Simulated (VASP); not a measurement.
A run of VASP 6.6.1 is set up as follows.

The input INCAR:

```
ALGO = Normal
EDIFF = 1E-6
ENCUT = 520
GGA = PE
ISIF = 2
ISMEAR = 0
ISPIN = 2
LASPH = T
LCHARG = T
LDAU = T
LDAUJ = 0 0 0
LDAUL = -1 3 -1
LDAUPRINT = 1
LDAUTYPE = 2
LDAUU = 0 4 0
LELF = T
LMAXMIX = 6
LORBIT = 11
LREAL = F
LVHAR = T
LWAVE = F
MAGMOM = 0 7 0 0
NBANDS = 28
NELM = 150
PREC = Accurate
SIGMA = 0.05
```

File KPOINTS:

```
k-points
0
Gamma
  6 6 6
```

Contents of POSCAR:

```
LiCmS2
1.0
    2.0265585345      1.1700341154      7.3571808106
   -2.0265585345      1.1700341154      7.3571808106
    0.0000000000     -2.3400682309      7.3571808106
Li Cm S
1 1 2
Direct
    0.5000000000      0.5000000000      0.5000000000
    0.0000000000      0.0000000000      0.0000000000
    0.2667000000      0.2667000000      0.2667000000
    0.7333000000      0.7333000000      0.7333000000
```

Potentials or basis: VASP PAW PBE potentials, release 64 (Li_sv, Cm, S).

Command:

```console
$ cat potpaw_PBE.64/Li_sv/POTCAR potpaw_PBE.64/Cm/POTCAR potpaw_PBE.64/S/POTCAR > POTCAR
$ mpirun -np 1 vasp_std > vasp.out
```

(1) Predict the band gap on the k mesh.

(2) What does it give for the largest force?

(3) Estimate the site moments.

## Answers

(1) 1.87 eV (least direct gap 2.22 eV).

(2) 1.255 eV/Å.

(3) Li -0.00; Cm +6.86; S -0.04 μB.

Caveat: the magnetic or orbital state may not be the lowest; spin-orbit coupling is left out, which moves the levels of the heavy elements; forces of over 1 eV/Å act on the atoms, so gaps and moduli don't describe the material at rest.

The PBE+U single point behind this (4 atoms in its input) needed 20 min of wall time on one MPI rank of Intel Xeon Platinum 8488C (Sapphire Rapids). The host was shared with other jobs, which can slow a run.
